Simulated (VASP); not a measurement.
NaCl, 2 atoms in the cell. Symmetry: Fm-3m, No. 225, cubic system. The conventional cell has a = 5.898 Å, b = 5.898 Å, c = 5.898 Å, α = 90.00°, β = 90.00°, γ = 90.00°. Within 3.9 Å of Na (site symmetry m-3m) lie 6 Cl at 2.95 Å. Cl (site symmetry m-3m) has 6 Na at 2.95 Å within 3.9 Å. 

```yaml
Program: VASP 6.6.1
Task: single point
Functional: r2SCAN
Potentials_or_basis: VASP PAW PBE potentials, release 64 (Na_pv, Cl)
Cutoff: 550 eV
k_mesh: 5 × 5 × 5
Occupations: gaussian, width 0.0299 eV
Spin: no spin polarisation
Dipole_correction: no
Further_INCAR_settings: ALGO = Normal; EDIFF = 1e-06; NBANDS = 14
```

Potentials or basis: VASP PAW PBE potentials, release 64 (Na_pv, Cl).

Command:

```bash
$ cat potpaw_PBE.64/Na_pv/POTCAR potpaw_PBE.64/Cl/POTCAR > POTCAR
$ cp INCAR.step1 INCAR
$ mpirun -np 1 vasp_std > vasp.out
$ cp INCAR.step2 INCAR
$ mpirun -np 1 vasp_std > vasp.out
```

Hardware: 1 thread of Intel Xeon 8481C, on a shared host.

**Question.** How long does it take, and how much memory?

**Answer.** It took 28 s on 1 thread of Intel Xeon 8481C, with other jobs on the host, peak memory 0.18 GiB. Counts: k points 10.
